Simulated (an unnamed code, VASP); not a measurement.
**TeBr6 in VASP and in the unnamed code**

```
Te Br
1.0
     6.77169    0.00000    0.00000
     0.00000    6.77169    0.00000
     0.00000    0.00000    6.77169
Te Br
1 6
Direct
  0.00000 0.00000 0.00000
  0.50000 0.50000 0.20000
  0.50000 0.50000 0.80000
  0.20000 0.50000 0.50000
  0.80000 0.50000 0.50000
  0.50000 0.20000 0.50000
  0.50000 0.80000 0.50000
```

Alike in both runs: task relaxation of cell and atoms; functional PBE; k mesh 4 × 4 × 4; occupations gaussian, width 0.1 eV; no spin polarisation.

|  | VASP | unnamed code |
| --- | --- | --- |
| version | VASP 6.6.1 | unnamed code |
| potentials or method | VASP PAW PBE potentials, release 64 (Te, Br) | scalar-relativistic, plane waves, PAW |
| plane-wave cutoff (eV) | 600 | 420 |
| valence electrons in the cell | 48 | 58 |

The unnamed code gave:

```
gap on the k mesh at the Fermi level, each at its own relaxed structure (eV)  : none
relaxed volume (Å³/atom)                                                      : 64.89
relaxed length of the cell vector where the two differ most in proportion (Å) : 7.687
```

Question: Estimate VASP's values.

Answer: gap on the k mesh at the Fermi level, each at its own relaxed structure (eV): none; relaxed volume (Å³/atom): 78.08; relaxed length of the cell vector where the two differ most in proportion (Å): 8.176.

A gap of «none» marks a metal or a gap that the smearing closes. One of these differences is far larger than is usual between the two programs; its cause wasn't traced. VASP's potentials hold 48 valence electrons a cell and the unnamed code's 58, so a difference there can come from the potentials and not from the codes.

Spin-orbit coupling is off throughout. Noted on VASP's run: the volume moved by over 15 %.

How long it took:

- unnamed code: 70 s of wall time on 1 thread of an Arm Neoverse V2, started by `dft run input.yaml --threads 1 --pin off --max-ram 2560MiB --backend cpu --events-out ev --progress --plain --runs-dir out`.

Each time is that of a single run on a host shared with other jobs, which can slow it. The unnamed code's time covers its whole relaxation, of 8 steps. The unnamed code was a development build. These times show the scale of the cost.
